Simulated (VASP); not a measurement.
# GaN (Pm-3m) in VASP: settings compared

The runs below take GaN through single point, with PBE-based screened hybrid with 20 % exact exchange, PBE-based global hybrid with 20 % exact exchange.

All numbers are computed with VASP 6.6.1; they aren't measurements. Logs are shortened: lines on timing, memory, paths and dates and some standing lists are left out, and cuts for length are marked.

## (1) The cell of the first run

Symmetry: Pm-3m, No. 221, cubic system. Conventional cell: a = 2.696 Å, b = 2.696 Å, c = 2.696 Å, α = 90.00°, β = 90.00°, γ = 90.00°. Ga (site symmetry m-3m) has 8 N at 2.33 Å and 6 Ga at 2.70 Å within 3.1 Å. N (site symmetry m-3m) has 8 Ga at 2.33 Å and 6 N at 2.70 Å within 3.1 Å.

## (2) Single point, PBE-based screened hybrid with 20 % exact exchange

POSCAR reads:

```
GaN
1.0
    2.6955546006      0.0000000000      0.0000000000
    0.0000000000      2.6955546006      0.0000000000
    0.0000000000      0.0000000000      2.6955546006
Ga N
1 1
Direct
    0.0000000000      0.0000000000      0.0000000000
    0.5000000000      0.5000000000      0.5000000000
```

INCAR.step1 reads:

```
PREC = Accurate
ENCUT = 520
EDIFF = 1E-5
ISMEAR = -1
SIGMA = 0.02
LREAL = F
LASPH = T
NELM = 120
ALGO = Normal
ISIF = 2
LWAVE = T
LCHARG = F
NBANDS = 16
GGA = PE
GGA_COMPAT = F
```

INCAR.step2 reads:

```
PREC = Accurate
ENCUT = 520
EDIFF = 1E-6
ISMEAR = -1
SIGMA = 0.02
LREAL = F
LASPH = T
NELM = 120
ALGO = Normal
ISIF = 2
LWAVE = F
LCHARG = F
GGA = PE
LHFCALC = T
AEXX = 0.2
HFSCREEN = 0.5
PRECFOCK = Normal
NBANDS = 16
ISTART = 1
GGA_COMPAT = F
```

KPOINTS reads:

```
Automatic mesh
0
Gamma
  4 4 4
```

Potentials or basis: VASP PAW PBE potentials, release 64 (Ga_d, N).

Started as:

```
$ cat potpaw_PBE.64/Ga_d/POTCAR potpaw_PBE.64/N/POTCAR > POTCAR
$ cp INCAR.step1 INCAR
$ mpirun -np 1 vasp_std > vasp.out
$ cp INCAR.step2 INCAR
$ mpirun -np 1 vasp_std > vasp.out
```

OUTCAR:

```text
PREC = Accurate
   ENCUT = 520
   EDIFF = 1E-6
   ISMEAR = -1
   LREAL = F
   LASPH = T
   NELM = 120
   ISIF = 2
   GGA = PE
   LHFCALC = T
   AEXX = 0.2
   HFSCREEN = 0.5
   PRECFOCK = Normal
   ISTART = 1

 ion  position               nearest neighbor table
   1  0.000  0.000  0.000-   2 2.33   2 2.33   2 2.33   2 2.33   2 2.33   2 2.33   2 2.33   2 2.33

   2  0.500  0.500  0.500-   1 2.33   1 2.33   1 2.33   1 2.33   1 2.33   1 2.33   1 2.33   1 2.33

  LATTYP: Found a simple cubic cell.
 ALAT       =     2.6955546006

  Lattice vectors:

 A1 = (   2.6955546006,   0.0000000000,   0.0000000000)
 A2 = (   0.0000000000,   2.6955546006,   0.0000000000)
 A3 = (   0.0000000000,   0.0000000000,   2.6955546006)

Analysis of symmetry for initial positions (statically):
=====================================================================
 Subroutine PRICEL returns:
 Original cell was already a primitive cell.

 Routine SETGRP: Setting up the symmetry group for a
 simple cubic supercell.

 Subroutine GETGRP returns: Found 48 space group operations
 (whereof 48 operations were pure point group operations)
 out of a pool of 48 trial point group operations.

The static configuration has the point symmetry O_h .

Analysis of symmetry for dynamics (positions and initial velocities):
=====================================================================
 Subroutine PRICEL returns:
 Original cell was already a primitive cell.

 Routine SETGRP: Setting up the symmetry group for a
 simple cubic supercell.

 Subroutine GETGRP returns: Found 48 space group operations
 (whereof 48 operations were pure point group operations)
 out of a pool of 48 trial point group operations.

The dynamic configuration has the point symmetry O_h .

 Subroutine INISYM returns: Found 48 space group operations
 (whereof 48 operations are pure point group operations),
 and found     1 'primitive' translations

----------------------------------------------------------------------------------------

                                     Primitive cell

  volume of cell :      19.5859

  direct lattice vectors                    reciprocal lattice vectors
     2.695554601  0.000000000  0.000000000     0.370981170  0.000000000  0.000000000
     0.000000000  2.695554601  0.000000000     0.000000000  0.370981170  0.000000000
     0.000000000  0.000000000  2.695554601     0.000000000  0.000000000  0.370981170

  length of vectors
     2.695554601  2.695554601  2.695554601     0.370981170  0.370981170  0.370981170

  position of ions in fractional coordinates (direct lattice)
     0.000000000  0.000000000  0.000000000
     0.500000000  0.500000000  0.500000000

  ion indices of the primitive-cell ions
   primitive index   ion index
                 1           1
                 2           2

----------------------------------------------------------------------------------------

 KPOINTS: Automatic mesh

Automatic generation of k-mesh.
 Grid dimensions read from file:
 generate k-points for:    4    4    4

 Generating k-lattice:

  Cartesian coordinates                     Fractional coordinates (reciprocal lattice)
     0.092745293  0.000000000  0.000000000     0.250000000  0.000000000  0.000000000
     0.000000000  0.092745293  0.000000000     0.000000000  0.250000000  0.000000000
     0.000000000  0.000000000  0.092745293     0.000000000  0.000000000  0.250000000

  Length of vectors
     0.092745293  0.092745293  0.092745293

  Shift w.r.t. Gamma in fractional coordinates (k-lattice)
     0.000000000  0.000000000  0.000000000

 Subroutine IBZKPT returns following result:
 ===========================================

 Found     10 irreducible k-points:

 Following reciprocal coordinates:
            Coordinates               Weight
  0.000000  0.000000  0.000000      1.000000
  0.250000  0.000000  0.000000      6.000000
  0.500000  0.000000  0.000000      3.000000
  0.250000  0.250000  0.000000     12.000000
  0.500000  0.250000  0.000000     12.000000
  0.500000  0.500000  0.000000      3.000000
  0.250000  0.250000  0.250000      8.000000
  0.500000  0.250000  0.250000     12.000000
  0.500000  0.500000  0.250000      6.000000
  0.500000  0.500000  0.500000      1.000000
   k-points           NKPTS =     10   k-points in BZ     NKDIM =     64   number of bands    NBANDS=     16
   number of dos      NEDOS =    301   number of ions     NIONS =      2
   total plane-waves  NPLWV =   8000
   dimension x,y,z NGX =    20 NGY =   20 NGZ =   20
   dimension x,y,z NGXF=    40 NGYF=   40 NGZF=   40
   ions per type =               1   1
   NGX,Y,Z   is equivalent  to a cutoff of  12.33, 12.33, 12.33 a.u.
   NGXF,Y,Z  is equivalent  to a cutoff of  24.67, 24.67, 24.67 a.u.
 SYSTEM =  unknown system
   PREC   = accura    normal or accurate (medium, high low for compatibility)
   ISTART =      1    job   : 0-new  1-cont  2-samecut
   ICHARG =      0    charge: 1-file 2-atom 10-const
   ISPIN  =      1    spin polarized calculation?
   LNONCOLLINEAR =      F non collinear calculations
   LSORBIT =      F    spin-orbit coupling
   LASPH  =      T    aspherical Exc in radial PAW
   ENCUT  =  520.0 eV  38.22 Ry    6.18 a.u.   5.01  5.01  5.01*2*pi/ulx,y,z
   NELM   =    120;   NELMIN=  2; NELMDL=  0     # of ELM steps
   EDIFF  = 0.1E-05   stopping-criterion for ELM
   LREAL  =      F    real-space projection
   EDIFFG = 0.1E-04   stopping-criterion for IOM
   NSW    =      0    number of steps for IOM
   IBRION =     -1    ionic relax: 0-MD 1-quasi-New 2-CG
   NFREE  =      0    steps in history (QN), initial steepest desc. (CG)
   ISIF   =      2    stress and relaxation
   ISYM   =      3    0-nonsym 1-usesym 2-fastsym
   POTIM  = 0.5000    time-step for ionic-motion
   TEBEG  =    0.0;   TEEND  =   0.0 temperature during run
   PSTRESS=    0.0 pullay stress
   NELECT =      18.0000    total number of electrons
   NUPDOWN=      -1.0000    fix difference up-down
   EMIN   =  10.00;   EMAX   =-10.00  energy-range for DOS
   EFERMI =   0.00;   METHOD = LEGACY
   ISMEAR =    -1;   SIGMA  =   0.02  broadening in eV -4-tet -1-fermi 0-gaus
   EFERMI_NEDOS =   21; number of points for ismear=-14 and -15
   IALGO  =     38    algorithm
   IMIX   =      1    mixing-type and parameters
     AMIX     =   0.40;   BMIX     =  1.00
     AMIX_MAG =   1.60;   BMIX_MAG =  1.00
  volume/ion in A,a.u.               =       9.79        66.09
  Fermi-wavevector in a.u.,A,eV,Ry     =   1.591662  3.007805 34.468838  2.533388
  Thomas-Fermi vector in A             =   2.690168
   LORBIT       =      0    0 simple, 1 ext, 2 COOP (PROOUT), +10 PAW based schemes
   GGA     = PE    functional components
   LHFCALC =     T    Hartree Fock is set to
   PRECFOCK=normal    Normal, Fast or Accurate (Low or Medium for compatibility)
   ENCUT4O =  -1.0   cutoff for four orbital integrals eV
   NKREDX  =     1    reduce k-point grid by
   NKREDY  =     1    reduce k-point grid by
   NKREDZ  =     1    reduce k-point grid by
   AEXX    =    0.2000 exact exchange contribution
   HFSCREEN=    0.5000 screening length (either q_TF or 0.3 A-1)
   HFSCREENC=   0.5000 screening length for correlation (either q_TF or 0.3 A-1)
   ENCUTFOCK=  -1.0 apply spherical cutoff to Coloumb kernel
   IVDW    =     0    specifies the selected vdW correction
   LEPSILON=     F    determine dielectric tensor
   LRPA    =     F    only Hartree local field effects (RPA)
 non-spin polarized calculation
  energy-cutoff  :      520.00
  volume of cell :       19.59
 maximum number of plane-waves:       552
  NGX = 16; NGY = 16; NGZ = 16

 number of electron      18.0000017 magnetization

 Free energy of the ion-electron system (eV)
  ---------------------------------------------------
  ext. energy  EPLUGINS =         0.00000000
  ---------------------------------------------------
  free energy    TOTEN  =        -9.96912388 eV

  energy without entropy =       -9.96402872  energy(sigma->0) =       -9.96657630

 E-fermi :   8.4414     XC(G=0): -11.4589

 val. band max:        8.2287899653   @ k =   0.5000   0.0000   0.0000
 cond. band min:       8.4480874256   @ k =   0.5000   0.2500   0.0000
 fundamental gap:      0.2192974602
 Fermi energy:         8.4413588706

 k-point     1 :       0.0000    0.0000    0.0000
  band No.  band energies     occupation
      1     -10.5657      2.00000
      2      -9.0914      2.00000
      3      -9.0914      2.00000
      4      -8.5687      2.00000
      5      -8.5687      2.00000
      6      -8.5687      2.00000
[... 8 lines left out ...]
     15      23.2372      0.00000
     16      36.8325      0.00000

 k-point     2 :       0.2500    0.0000    0.0000
  band No.  band energies     occupation
      1      -9.5782      2.00000
      2      -9.0677      2.00000
      3      -8.9017      2.00000
      4      -8.6652      2.00000
      5      -8.6652      2.00000
      6      -8.5606      2.00000
[... 8 lines left out ...]
     15      26.8479      0.00000
     16      29.2197      0.00000

 k-point     3 :       0.5000    0.0000    0.0000
  band No.  band energies     occupation
      1      -9.0439      2.00000
      2      -8.8038      2.00000
      3      -8.7592      2.00000
      4      -8.7592      2.00000
      5      -8.5526      2.00000
      6      -7.9137      2.00000
[... 8 lines left out ...]
     15      23.6106      0.00000
     16      33.8099      0.00000

 k-point     4 :       0.2500    0.2500    0.0000
  band No.  band energies     occupation
      1      -9.3360      2.00000
      2      -8.9857      2.00000
      3      -8.7888      2.00000
      4      -8.6580      2.00000
      5      -8.6353      2.00000
      6      -8.0016      2.00000
[... 8 lines left out ...]
     15      28.2566      0.00000
     16      29.8642      0.00000
[... 58 lines left out ...]
 k-point     8 :       0.5000    0.2500    0.2500
  band No.  band energies     occupation
      1      -9.2681      2.00000
      2      -8.8981      2.00000
      3      -8.7671      2.00000
      4      -8.7430      2.00000
      5      -8.5510      2.00000
      6      -5.7783      2.00000
[... 8 lines left out ...]
     15      26.4077      0.00000
     16      29.2742      0.00000

 k-point     9 :       0.5000    0.5000    0.2500
  band No.  band energies     occupation
      1      -9.3322      2.00000
      2      -8.8823      2.00000
      3      -8.8823      2.00000
      4      -8.6426      2.00000
      5      -8.3994      2.00000
      6      -4.8486      2.00000
[... 8 lines left out ...]
     15      28.6562      0.00000
     16      28.6562      0.00000

 k-point    10 :       0.5000    0.5000    0.5000
  band No.  band energies     occupation
      1      -9.0475      2.00000
      2      -9.0475      2.00000
      3      -9.0475      2.00000
      4      -8.3948      2.00000
      5      -8.3948      2.00000
      6      -4.6495      2.00000
[... 8 lines left out ...]
     15      29.2116      0.00000
     16      29.2116      0.00000

------------------------ aborting loop because EDIFF is reached ----------------------------------------

  FORCE on cell =-STRESS in cart. coord.  units (eV):
  Direction    XX          YY          ZZ          XY          YZ          ZX
  --------------------------------------------------------------------------------------
  -------------------------------------------------------------------------------------
  Total        0.4369192      0.4369192      0.4369192      0.0000000     -0.0000000     -0.0000000
  in kB       35.7410517     35.7410517     35.7410517      0.0000000     -0.0000000     -0.0000000
  external PRESSURE =      35.7410517 kB  Pullay stress =       0.0000000 kB

 VOLUME and BASIS-vectors are now :
 -----------------------------------------------------------------------------
  energy-cutoff  :      520.00
  volume of cell :       19.59
      direct lattice vectors                 reciprocal lattice vectors
     2.695554601  0.000000000  0.000000000     0.370981170  0.000000000  0.000000000
     0.000000000  2.695554601  0.000000000     0.000000000  0.370981170  0.000000000
     0.000000000  0.000000000  2.695554601     0.000000000  0.000000000  0.370981170

 POSITION                                       TOTAL-FORCE (eV/Angst)
 -----------------------------------------------------------------------------------
      0.00000      0.00000      0.00000         0.000000      0.000000      0.000000
      1.34778      1.34778      1.34778         0.000000      0.000000      0.000000
 -----------------------------------------------------------------------------------
    total drift:                                0.000008     -0.000010      0.000002

  FREE ENERGIE OF THE ION-ELECTRON SYSTEM (eV)
  ---------------------------------------------------
  free  energy   TOTEN  =        -9.9691238822 eV

  energy  without entropy=       -9.9640287215  energy(sigma->0) =       -9.96657630
```

Run time: 5.2 min. Hardware: 1 thread of Intel Xeon 8259CL, shared host; peak memory 0.24 GiB.

Results:

```yaml
Free_energy: -9.9691 eV
Pressure: 3.6 GPa
Band_gap_on_the_k_mesh: zero (bands 9 and 10 overlap by 1.58 eV)
```

Caveat: the k points lie up to 0.58 Å⁻¹ apart, too coarse for converged energies and pressures of a metal; the structure was generated, so it needn't be the stable form of GaN; the PAW data sets were made with another functional, which shifts forces and pressure a little.

## (3) Single point, PBE-based global hybrid with 20 % exact exchange

POSCAR is that of step 2.

INCAR.step1 reads:

```
SYSTEM = GaN
  PREC = Accurate
  ENCUT = 520
  EDIFF = 1E-5
  ISMEAR = -1
  SIGMA = 0.02
  LREAL = .FALSE.
  LASPH = .TRUE.
  NELM = 120
  ALGO = Normal
  ISIF = 2
  LWAVE = .TRUE.
  LCHARG = .FALSE.
  NBANDS = 16
  GGA = PE
  GGA_COMPAT = .FALSE.
```

INCAR.step2 reads:

```
SYSTEM = GaN
  PREC = Accurate
  ENCUT = 520
  EDIFF = 1E-6
  ISMEAR = -1
  SIGMA = 0.02
  LREAL = .FALSE.
  LASPH = .TRUE.
  NELM = 120
  ALGO = Normal
  ISIF = 2
  LWAVE = .FALSE.
  LCHARG = .FALSE.
  GGA = PE
  LHFCALC = .TRUE.
  AEXX = 0.2
  PRECFOCK = Normal
  NBANDS = 16
  ISTART = 1
  GGA_COMPAT = .FALSE.
```

KPOINTS reads:

```
Automatic mesh
0
G
  4 4 4
  0 0 0
```

Potentials or basis: VASP PAW PBE potentials, release 64 (Ga_d, N).

Started as:

```
$ cat potpaw_PBE.64/Ga_d/POTCAR potpaw_PBE.64/N/POTCAR > POTCAR
$ cp INCAR.step1 INCAR
$ mpirun -np 1 vasp_std > vasp.out
$ cp INCAR.step2 INCAR
$ mpirun -np 1 vasp_std > vasp.out
```

It took 4.8 min on 1 thread of Intel Xeon 8259CL, shared host; peak memory 0.13 GiB.

The run converged. Its results:

- Free energy: -11.3905 eV
- Pressure: 1.4 GPa
- Band gap on the k mesh: zero (bands 9 and 10 overlap by 1.78 eV)

Levels at points of the mesh, in eV from the Fermi level:
```
           k point  band 7  band 8  band 9  band 10  band 11  band 12
(0.00, 0.00, 0.00)   -2.30   -2.30   -2.30    -1.77    10.71    10.71
(0.50, 0.00, 0.00)  -11.14   -0.63   -0.63     4.44     6.43    12.03
(0.50, 0.50, 0.00)   -7.79   -7.79   -3.00     0.59     9.77     9.77
(0.50, 0.50, 0.50)   -4.20   -4.20   -4.20     1.86     1.86     1.86
```

Caveat: the k points lie up to 0.58 Å⁻¹ apart, too coarse for converged energies and pressures of a metal; the structure was generated, so it needn't be the stable form of GaN; the PAW data sets were made with another functional, which shifts forces and pressure a little.

The gap in the log of VASP goes by the Fermi energy; the results here count the filled bands.